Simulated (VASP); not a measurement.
# MgSe (I-4m2) in VASP: further runs

The runs below take MgSe through single point, with PBE.

All numbers are computed with VASP 6.6.1; they aren't measurements. Logs are shortened: lines on timing, memory, paths and dates and some standing lists are left out, and cuts for length are marked.

### Step 1. The cell of the first run

It takes space group I-4m2 (No. 119, tetragonal). The conventional cell has a = 4.205 Å, b = 4.205 Å, c = 6.185 Å, α = 90.00°, β = 90.00°, γ = 90.00°. Mg (site symmetry -4m2) has 4 Se at 2.61 Å within 3.4 Å. Se (site symmetry -4m2) has 4 Mg at 2.61 Å within 3.4 Å.

### Step 2. Single point, PBE (uniaxial z strain +4.0%)

INCAR

```
SYSTEM = MgSe
  ALGO = Normal
  EDIFF = 1E-6
  ENCUT = 600
  GGA = PE
  GGA_COMPAT = .FALSE.
  ISIF = 2
  ISMEAR = 0
  LASPH = .TRUE.
  LCHARG = .TRUE.
  LELF = .TRUE.
  LREAL = .FALSE.
  LVHAR = .TRUE.
  LWAVE = .FALSE.
  NBANDS = 11
  NELM = 120
  PREC = Accurate
  SIGMA = 0.01
```

KPOINTS

```
k-points
0
G
  4 4 4
  0 0 0
```

POSCAR

```
MgSe
1.0
    0.0000000000      2.9735414862      3.0924831457
    2.9735414862      0.0000000000      3.0924831457
    2.9735414862      2.9735414862      0.0000000000
Mg Se
1 1
Direct
    0.0000000000      0.0000000000      0.0000000000
    0.2500000000      0.2500000000      0.2500000000
```

Potentials or basis: VASP PAW PBE potentials, release 64 (Mg, Se).

Launch:

```sh
$ cat potpaw_PBE.64/Mg/POTCAR potpaw_PBE.64/Se/POTCAR > POTCAR
$ mpirun -np 1 vasp_std > vasp.out
```

OUTCAR:

```text
SYSTEM = MgSe
   EDIFF = 1E-6
   ENCUT = 600
   GGA = PE
   ISIF = 2
   ISMEAR = 0
   LASPH = .TRUE.
   LREAL = .FALSE.
   NELM = 120
   PREC = Accurate

 ion  position               nearest neighbor table
   1  0.000  0.000  0.000-   2 2.61   2 2.61   2 2.61   2 2.61
   2  0.250  0.250  0.250-   1 2.61   1 2.61   1 2.61   1 2.61

  LATTYP: Found a body centered tetragonal cell.
 ALAT       =     4.2052226981
 C/A-ratio  =     1.4707821049

  Lattice vectors:

 A1 = (  -2.9735414862,   0.0000000000,   3.0924831457)
 A2 = (   2.9735414862,   0.0000000000,   3.0924831457)
 A3 = (   0.0000000000,   2.9735414862,  -3.0924831457)

Analysis of symmetry for initial positions (statically):
=====================================================================
 Subroutine PRICEL returns:
 Original cell was already a primitive cell.

 Routine SETGRP: Setting up the symmetry group for a
 body centered tetragonal supercell.

 Subroutine GETGRP returns: Found  8 space group operations
 (whereof  8 operations were pure point group operations)
 out of a pool of 16 trial point group operations.

The static configuration has the point symmetry D_2d.

Analysis of symmetry for dynamics (positions and initial velocities):
=====================================================================
 Subroutine PRICEL returns:
 Original cell was already a primitive cell.

 Routine SETGRP: Setting up the symmetry group for a
 body centered tetragonal supercell.

 Subroutine GETGRP returns: Found  8 space group operations
 (whereof  8 operations were pure point group operations)
 out of a pool of 16 trial point group operations.

The dynamic configuration has the point symmetry D_2d.

 Subroutine INISYM returns: Found  8 space group operations
 (whereof  8 operations are pure point group operations),
 and found     1 'primitive' translations

----------------------------------------------------------------------------------------

                                     Primitive cell

  volume of cell :      54.6872

  direct lattice vectors                    reciprocal lattice vectors
     0.000000000  2.973541486  3.092483146    -0.168149663  0.168149663  0.161682369
     2.973541486  0.000000000  3.092483146     0.168149663 -0.168149663  0.161682369
     2.973541486  2.973541486  0.000000000     0.168149663  0.168149663 -0.161682369

  length of vectors
     4.290151626  4.290151626  4.205222698     0.287558354  0.287558354  0.287558354

  position of ions in fractional coordinates (direct lattice)
     0.000000000  0.000000000  0.000000000
     0.250000000  0.250000000  0.250000000

  ion indices of the primitive-cell ions
   primitive index   ion index
                 1           1
                 2           2

----------------------------------------------------------------------------------------

 KPOINTS: k-points

Automatic generation of k-mesh.
 Grid dimensions read from file:
 generate k-points for:    4    4    4

 Generating k-lattice:

  Cartesian coordinates                     Fractional coordinates (reciprocal lattice)
    -0.042037416  0.042037416  0.040420592     0.250000000  0.000000000  0.000000000
     0.042037416 -0.042037416  0.040420592     0.000000000  0.250000000  0.000000000
     0.042037416  0.042037416 -0.040420592     0.000000000  0.000000000  0.250000000

  Length of vectors
     0.071889588  0.071889588  0.071889588

  Shift w.r.t. Gamma in fractional coordinates (k-lattice)
     0.000000000  0.000000000  0.000000000

 Subroutine IBZKPT returns following result:
 ===========================================

 Found     13 irreducible k-points:

 Following reciprocal coordinates:
            Coordinates               Weight
  0.000000  0.000000  0.000000      1.000000
  0.250000  0.000000  0.000000      8.000000
  0.500000  0.000000  0.000000      4.000000
  0.250000  0.250000  0.000000      2.000000
  0.500000  0.250000  0.000000      8.000000
 -0.250000  0.250000  0.000000      4.000000
  0.500000  0.500000  0.000000      1.000000
  0.250000  0.000000  0.250000      4.000000
  0.500000  0.000000  0.250000     16.000000
 -0.250000 -0.000000  0.250000      8.000000
 -0.250000  0.500000  0.250000      4.000000
  0.500000  0.000000  0.500000      2.000000
 -0.250000  0.250000  0.500000      2.000000
   k-points           NKPTS =     13   k-points in BZ     NKDIM =     13   number of bands    NBANDS=     11
   number of dos      NEDOS =    301   number of ions     NIONS =      2
   total plane-waves  NPLWV =  46656
   dimension x,y,z NGX =    36 NGY =   36 NGZ =   36
   dimension x,y,z NGXF=    72 NGYF=   72 NGZF=   72
   ions per type =               1   1
   NGX,Y,Z   is equivalent  to a cutoff of  13.95, 13.95, 14.23 a.u.
   NGXF,Y,Z  is equivalent  to a cutoff of  27.90, 27.90, 28.46 a.u.
 SYSTEM =  MgSe
   PREC   = accura    normal or accurate (medium, high low for compatibility)
   ISTART =      0    job   : 0-new  1-cont  2-samecut
   ICHARG =      2    charge: 1-file 2-atom 10-const
   ISPIN  =      1    spin polarized calculation?
   LNONCOLLINEAR =      F non collinear calculations
   LSORBIT =      F    spin-orbit coupling
   LASPH  =      T    aspherical Exc in radial PAW
   ENCUT  =  600.0 eV  44.10 Ry    6.64 a.u.   8.57  8.57  8.40*2*pi/ulx,y,z
   NELM   =    120;   NELMIN=  2; NELMDL= -5     # of ELM steps
   EDIFF  = 0.1E-05   stopping-criterion for ELM
   LREAL  =      F    real-space projection
   EDIFFG = 0.1E-04   stopping-criterion for IOM
   NSW    =      0    number of steps for IOM
   IBRION =     -1    ionic relax: 0-MD 1-quasi-New 2-CG
   NFREE  =      0    steps in history (QN), initial steepest desc. (CG)
   ISIF   =      2    stress and relaxation
   ISYM   =      2    0-nonsym 1-usesym 2-fastsym
   POTIM  = 0.5000    time-step for ionic-motion
   TEBEG  =    0.0;   TEEND  =   0.0 temperature during run
   PSTRESS=    0.0 pullay stress
   NELECT =       8.0000    total number of electrons
   NUPDOWN=      -1.0000    fix difference up-down
   EMIN   =  10.00;   EMAX   =-10.00  energy-range for DOS
   EFERMI =   0.00;   METHOD = LEGACY
   ISMEAR =     0;   SIGMA  =   0.01  broadening in eV -4-tet -1-fermi 0-gaus
   EFERMI_NEDOS =   21; number of points for ismear=-14 and -15
   IALGO  =     38    algorithm
   IMIX   =      4    mixing-type and parameters
     AMIX     =   0.40;   BMIX     =  1.00
     AMIX_MAG =   1.60;   BMIX_MAG =  1.00
  volume/ion in A,a.u.               =      27.34       184.52
  Fermi-wavevector in a.u.,A,eV,Ry     =   0.862601  1.630079 10.123818  0.744080
  Thomas-Fermi vector in A             =   1.980427
   LORBIT       =      0    0 simple, 1 ext, 2 COOP (PROOUT), +10 PAW based schemes
   GGA     = PE    functional components
   LHFCALC =     F    Hartree Fock is set to
   AEXX    =    0.0000 exact exchange contribution
   IVDW    =     0    specifies the selected vdW correction
   LEPSILON=     F    determine dielectric tensor
   LRPA    =     F    only Hartree local field effects (RPA)
 non-spin polarized calculation
 Gauss-broadening in eV      SIGMA  =   0.01
  energy-cutoff  :      600.00
  volume of cell :       54.69
 maximum number of plane-waves:      1849
 NGX is ok and might be reduce to    36
   NGX = 17   NGY = 17   NGZ = 17

 number of electron       7.9999999 magnetization

 Free energy of the ion-electron system (eV)
  ---------------------------------------------------
  ext. energy  EPLUGINS =         0.00000000
  ---------------------------------------------------
  free energy    TOTEN  =        -7.49399949 eV

  energy without entropy =       -7.49399949  energy(sigma->0) =       -7.49399949

 E-fermi :   0.5514     XC(G=0):  -8.0293

 val. band max:        0.5003475271   @ k =   0.0000   0.0000   0.0000
 cond. band min:       2.9201764436   @ k =   0.0000   0.0000   0.0000
 fundamental gap:      2.4198289165
 Fermi energy:         0.5514348588

 k-point     1 :       0.0000    0.0000    0.0000
  band No.  band energies     occupation
      1     -11.0167      2.00000
      2       0.3862      2.00000
      3       0.5003      2.00000
      4       0.5003      2.00000
      5       2.9202      0.00000
      6       7.4608      0.00000
      7       7.4742      0.00000
      8       7.4742      0.00000
      9      10.2976      0.00000
     10      10.9631      0.00000
     11      11.8499      0.00000

 k-point     2 :       0.2500    0.0000    0.0000
  band No.  band energies     occupation
      1     -10.7786      2.00000
      2      -1.4390      2.00000
      3       0.2034      2.00000
      4       0.3451      2.00000
      5       4.4550      0.00000
      6       7.3827      0.00000
      7       7.6947      0.00000
      8       7.8351      0.00000
      9      10.0060      0.00000
     10      10.1599      0.00000
     11      11.2310      0.00000

 k-point     3 :       0.5000    0.0000    0.0000
  band No.  band energies     occupation
      1     -10.5086      2.00000
      2      -2.6106      2.00000
      3       0.0109      2.00000
      4       0.2091      2.00000
      5       4.5274      0.00000
      6       7.1866      0.00000
      7       7.4943      0.00000
      8       8.4864      0.00000
      9      11.7265      0.00000
     10      12.8882      0.00000
     11      13.1797      0.00000

 k-point     4 :       0.2500    0.2500    0.0000
  band No.  band energies     occupation
      1     -10.7166      2.00000
      2      -1.4378      2.00000
      3      -0.0400      2.00000
      4      -0.0400      2.00000
      5       4.8996      0.00000
      6       6.1023      0.00000
      7       7.8784      0.00000
      8       9.0086      0.00000
      9       9.0086      0.00000
     10      11.8885      0.00000
     11      14.5060      0.00000

 k-point     5 :       0.5000    0.2500    0.0000
  band No.  band energies     occupation
      1     -10.4460      2.00000
      2      -2.2250      2.00000
      3      -0.9048      2.00000
      4      -0.1633      2.00000
      5       5.1350      0.00000
      6       6.7718      0.00000
      7       8.0162      0.00000
      8       9.0420      0.00000
      9      10.9003      0.00000
     10      12.9282      0.00000
     11      13.6770      0.00000

 k-point     6 :      -0.2500    0.2500    0.0000
  band No.  band energies     occupation
      1     -10.5167      2.00000
      2      -2.0128      2.00000
      3      -1.0204      2.00000
      4       0.1935      2.00000
      5       5.9499      0.00000
      6       6.7201      0.00000
      7       7.4823      0.00000
      8       8.4119      0.00000
      9       9.6758      0.00000
     10      12.3279      0.00000
     11      13.3841      0.00000

 k-point     7 :       0.5000    0.5000    0.0000
  band No.  band energies     occupation
      1     -10.3768      2.00000
      2      -2.4785      2.00000
      3      -0.4739      2.00000
      4      -0.4739      2.00000
      5       3.9837      0.00000
      6       5.4761      0.00000
      7      10.5493      0.00000
      8      11.5143      0.00000
      9      11.5143      0.00000
     10      13.7269      0.00000
     11      13.7269      0.00000

 k-point     8 :       0.2500    0.0000    0.2500
  band No.  band energies     occupation
      1     -10.6919      2.00000
      2      -1.3348      2.00000
      3      -0.1869      2.00000
      4      -0.1463      2.00000
      5       4.9789      0.00000
      6       5.9331      0.00000
      7       8.2302      0.00000
      8       8.7564      0.00000
      9       9.1602      0.00000
     10      11.4368      0.00000
     11      14.1841      0.00000

 k-point     9 :       0.5000    0.0000    0.2500
  band No.  band energies     occupation
      1     -10.4214      2.00000
      2      -2.1807      2.00000
      3      -0.8584      2.00000
      4      -0.3280      2.00000
      5       5.0086      0.00000
      6       6.6254      0.00000
      7       8.0455      0.00000
      8       8.8834      0.00000
      9      10.9719      0.00000
     10      12.9309      0.00000
     11      13.7869      0.00000

 k-point    10 :      -0.2500   -0.0000    0.2500
  band No.  band energies     occupation
      1     -10.5201      2.00000
      2      -1.9729      2.00000
      3      -0.9047      2.00000
      4       0.0371      2.00000
      5       5.7695      0.00000
      6       6.6891      0.00000
      7       7.7308      0.00000
      8       8.3249      0.00000
      9       9.6213      0.00000
     10      11.9781      0.00000
     11      13.4973      0.00000

 k-point    11 :      -0.2500    0.5000    0.2500
  band No.  band energies     occupation
      1     -10.3459      2.00000
      2      -1.9601      2.00000
      3      -1.2999      2.00000
      4      -0.8567      2.00000
      5       5.7157      0.00000
      6       7.3635      0.00000
      7       7.9885      0.00000
      8       8.2172      0.00000
      9      11.5271      0.00000
     10      12.9362      0.00000
     11      13.4704      0.00000

 k-point    12 :       0.5000    0.0000    0.5000
  band No.  band energies     occupation
      1     -10.3266      2.00000
      2      -2.3060      2.00000
      3      -0.6592      2.00000
      4      -0.6451      2.00000
      5       3.9012      0.00000
      6       5.1927      0.00000
      7      10.9204      0.00000
      8      11.0408      0.00000
      9      11.7228      0.00000
     10      13.5171      0.00000
     11      13.5634      0.00000

 k-point    13 :      -0.2500    0.2500    0.5000
  band No.  band energies     occupation
      1     -10.3228      2.00000
      2      -1.9135      2.00000
      3      -1.3133      2.00000
      4      -0.8681      2.00000
      5       5.4880      0.00000
      6       7.1947      0.00000
      7       7.5655      0.00000
      8       7.9269      0.00000
      9      11.8971      0.00000
     10      13.2836      0.00000
     11      14.0614      0.00000

------------------------ aborting loop because EDIFF is reached ----------------------------------------

  FORCE on cell =-STRESS in cart. coord.  units (eV):
  Direction    XX          YY          ZZ          XY          YZ          ZX
  --------------------------------------------------------------------------------------
  -------------------------------------------------------------------------------------
  Total       -0.1197742     -0.1197742     -0.4211068      0.0000000     -0.0000000     -0.0000000
  in kB       -3.5090422     -3.5090422    -12.3372243      0.0000000     -0.0000000     -0.0000000
  external PRESSURE =      -6.4517695 kB  Pullay stress =       0.0000000 kB

 VOLUME and BASIS-vectors are now :
 -----------------------------------------------------------------------------
  energy-cutoff  :      600.00
  volume of cell :       54.69
      direct lattice vectors                 reciprocal lattice vectors
     0.000000000  2.973541486  3.092483146    -0.168149663  0.168149663  0.161682369
     2.973541486  0.000000000  3.092483146     0.168149663 -0.168149663  0.161682369
     2.973541486  2.973541486  0.000000000     0.168149663  0.168149663 -0.161682369

 POSITION                                       TOTAL-FORCE (eV/Angst)
 -----------------------------------------------------------------------------------
      0.00000      0.00000      0.00000        -0.000000     -0.000000     -0.000000
      1.48677      1.48677      1.54624         0.000000      0.000000      0.000000
 -----------------------------------------------------------------------------------
    total drift:                                0.000000      0.000000      0.000000

  FREE ENERGIE OF THE ION-ELECTRON SYSTEM (eV)
  ---------------------------------------------------
  free  energy   TOTEN  =        -7.4939994855 eV

  energy  without entropy=       -7.4939994855  energy(sigma->0) =       -7.49399949
```

Wall time 8.7 s (1 thread of AMD EPYC 9R45 (Zen 5), shared host); peak memory 0.17 GiB.

Results:

| Quantity | Value |
| --- | --- |
| Free energy | -7.4940 eV |
| Pressure | -0.6 GPa |
| Band gap on the k mesh | 2.42 eV, direct |

Stress tensor (GPa, compression positive):
```
-0.35  0.00  0.00
 0.00 -0.35  0.00
 0.00  0.00 -1.23
```

Levels at points of the mesh, in eV from the valence-band top:
```tsv
k point	band 2	band 3	band 4	band 5	band 6	band 7
(0.00, 0.00, 0.00)	-0.11	0.00	0.00	2.42	6.96	6.97
(0.50, 0.00, 0.00)	-3.11	-0.49	-0.29	4.03	6.69	6.99
(0.50, 0.50, 0.00)	-2.98	-0.97	-0.97	3.48	4.98	10.05
(0.50, 0.00, 0.50)	-2.81	-1.16	-1.15	3.40	4.69	10.42
```

Caveat: the k points lie up to 0.45 Å⁻¹ apart; the cell differs from its parent crystal (uniaxial z strain +4.0%).

### Step 3. Single point, PBE (uniaxial z strain -2.0%)

INCAR

```
SYSTEM = MgSe
ALGO = Normal
EDIFF = 1E-6
ENCUT = 600
GGA = PE
GGA_COMPAT = .False.
ISIF = 2
ISMEAR = -1
LASPH = .True.
LCHARG = .False.
LREAL = .False.
LWAVE = .False.
NBANDS = 11
NELM = 120
PREC = Accurate
SIGMA = 0.02
```

KPOINTS

```
k-points
0
Gamma
  8 8 8
  0 0 0
```

POSCAR

```
MgSe
1.0
    0.0000000000      2.9735414862      2.9140706565
    2.9735414862      0.0000000000      2.9140706565
    2.9735414862      2.9735414862      0.0000000000
Mg Se
1 1
Direct
    0.0000000000      0.0000000000      0.0000000000
    0.2500000000      0.2500000000      0.2500000000
```

Potentials or basis: VASP PAW PBE potentials, release 64 (Mg, Se).

Launch:

```sh
$ cat potpaw_PBE.64/Mg/POTCAR potpaw_PBE.64/Se/POTCAR > POTCAR
$ mpirun -np 1 vasp_std > vasp.out
```

Run time: 25 s. Hardware: 1 thread of AMD EPYC 9R45 (Zen 5), shared host; peak memory 0.2 GiB.

Results (log left out):

| Item | Value |
| --- | --- |
| Free energy | -7.5047 eV |
| Pressure | 2.1 GPa |
| Band gap on the k mesh | 2.69 eV, direct |

Stress tensor (GPa, compression positive):
```
2.03 0.00 0.00
0.00 2.03 0.00
0.00 0.00 2.34
```

Levels at points of the mesh, in eV from the valence-band top:
```
           k point  band 2  band 3  band 4  band 5  band 6  band 7
(0.00, 0.00, 0.00)   -0.05   -0.05    0.00    2.69    7.13    7.13
(0.50, 0.00, 0.00)   -3.31   -0.46   -0.36    4.25    6.84    7.02
(0.50, 0.50, 0.00)   -2.97   -1.23   -1.23    3.35    4.78   11.00
(0.50, 0.00, 0.50)   -3.06   -1.14   -1.13    3.40    4.93   10.78
```

Caveat: the cell differs from its parent crystal (uniaxial z strain -2.0%).

(Part 1 of 2 ends here.)
